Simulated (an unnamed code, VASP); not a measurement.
Te2Mo: VASP and the unnamed code over several settings

```xyz
6
Lattice="6.2317 0.0000 0.0000 0.0000 3.4094 0.0000 -0.0840 0.0000 35.4374" Properties=species:S:1:pos:R:3 pbc="T T T"
Te    2.6296    2.5570   19.1611
Te    3.5182    0.8523   16.2763
Te    5.6917    0.8523   19.7219
Te    0.4560    2.5570   15.7155
Mo    1.0883    0.8523   17.6289
Mo    5.0594    2.5570   17.8085
```

Single points on this cell with VASP 6.6.1 and the unnamed code. Each row is one pair of runs. Alike in all rows: spin: off; k mesh: 4 × 8 × 1; smearing: fermi-dirac, width 0.05 eV; VASP's potentials, cutoff: VASP PAW PBE potentials, release 64 (Te, Mo_sv), 520 eV.

```csv
level,"unnamed code's potentials, cutoff","gap on the k mesh at the Fermi level (eV), VASP","gap on the k mesh at the Fermi level (eV), the unnamed code","rms of the force components (eV/Å), VASP","rms of the force components (eV/Å), the unnamed code"
BLYP,"unnamed-code PAW, 420 eV",none,none,0.813,0.782
PBE,"unnamed-code NC, 1120 eV",none,none,0.530,0.527
revPBE+D4,"unnamed-code PAW, 420 eV",none,none,0.525,0.523
PBE+D3(BJ),"unnamed-code PAW, 420 eV",none,none,0.471,0.465
RPBE+D3(BJ),"unnamed-code PAW, 420 eV",none,none,0.292,0.293
```

Rms of the force components (eV/Å): the two programs differ by at most 0.0315.

VASP's potentials hold 52 valence electrons a cell and the unnamed code's 92, so a difference there can come from the potentials and not from the codes.

A gap of «none» marks a metal or a gap that the smearing closes.

Neither program's run includes spin-orbit coupling.

Wall times: BLYP single point in the unnamed code, 17 s on 2 threads. Between them, the runs used 1 to 2 threads of various Arm Neoverse and Intel Xeon processors. Each time covers all that its run computed. The hosts were shared with other jobs. The unnamed code was a development build.
